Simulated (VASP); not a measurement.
Set up this calculation in VASP 6.6.1, as the native input.

```yaml
Task: single point
Functional: LDA
Potentials_or_basis: VASP PAW LDA potentials, release 64 (Mg, O)
Cutoff: 520 eV
k_mesh: 9 × 9 × 1
Occupations: gaussian, width 0.02 eV
Spin: no spin polarisation
Dipole_correction: yes
Further_INCAR_settings: ALGO = Normal; EDIFF = 1e-06; NBANDS = 11; NELMDL = -8
```

The structure of MgO lies in POSCAR:

```
MgO
1.0
    3.1660000000      0.0000000000      0.0000000000
   -1.5830000000      2.7418364284      0.0000000000
    0.0000000000      0.0000000000     28.0000000000
Mg O
1 1
Direct
    0.3333333333      0.6666666667      0.5051071429
    0.6666666667      0.3333333333      0.4948928571
```

One way to write it, as run:

INCAR

```
  ALGO = Normal
  DIPOL = 0.5 0.5 0.500
  EDIFF = 1E-6
  ENCUT = 520
  GGA_COMPAT = False
  IDIPOL = 3
  ISIF = 2
  ISMEAR = 0
  LASPH = True
  LCHARG = True
  LDIPOL = True
  LELF = True
  LREAL = False
  LVACPOTAV = True
  LVHAR = True
  LWAVE = False
  NBANDS = 11
  NELM = 120
  NELMDL = -8
  PREC = Accurate
  SIGMA = 0.02
```

KPOINTS

```
k-points
0
Gamma
  9 9 1
```

Potentials or basis: VASP PAW LDA potentials, release 64 (Mg, O).

Run with:

```sh
$ cat potpaw_LDA.64/Mg/POTCAR potpaw_LDA.64/O/POTCAR > POTCAR
$ mpirun -np 1 vasp_std > vasp.out
```

Results of the run:

```json
{
  "Largest force": "1.324 eV/Å",
  "Band gap on the k mesh": "2.82 eV (least direct gap 2.95 eV)"
}
```

Run time: 50 s on 1 thread of Intel Xeon 8481C, with other jobs on the host, peak memory 0.27 GiB.
